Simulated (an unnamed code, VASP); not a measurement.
## VN2 in VASP and in the unnamed code

```
V N
1.0
    -1.95193    1.95193    2.92458
     1.95193   -1.95193    2.92458
     1.95193    1.95193   -2.92458
V N
2 4
Direct
  0.25000 0.25000 0.00000
  0.75000 0.75000 0.00000
  0.11426 0.61426 0.72852
  0.61426 0.88574 0.50000
  0.88574 0.38574 0.27148
  0.38574 0.11426 0.50000
```

Alike in both runs: task single point; functional PBEsol; k mesh 18 × 18 × 18; occupations gaussian, width 0.15 eV; no spin polarisation.

|  | VASP | unnamed code |
| --- | --- | --- |
| version | VASP 6.6.1 | unnamed code |
| potentials or method | VASP PAW PBE potentials, release 64 (V_sv, N) | scalar-relativistic, plane waves, PAW |
| plane-wave cutoff (eV) | 520 | 420 |
| valence electrons in the cell | 46 | 46 |

|  | VASP | unnamed code | unnamed code less VASP |
| --- | --- | --- | --- |
| gap on the k mesh at the Fermi level (eV) | none | none | - |
| pressure (GPa) | 23.4 | 22.3 | -1.08 |
| traceless stress, the component that is largest in VASP (GPa) | -90.24 | -89.67 | +0.572 |
| rms of the force components (eV/Å) | 1.090 | 0.990 | -0.0994 |

VASP's potentials were made for PBE, not for PBEsol. Atom by atom the forces differ by 0.099 eV/Å (rms over components). A gap of «none» marks a metal or a gap that the smearing closes.

How long it took:

- unnamed code: 18 s of wall time on 1 thread of an Intel Xeon 6975P-C (Granite Rapids), started by `dft run input.yaml --threads 1 --pin off --max-ram 2560MiB --backend cpu --events-out ev --progress --plain --runs-dir out`.

Each time is that of a single run on a host shared with other jobs, which can slow it. A time includes anything else that the run computed. The unnamed code was a development build.
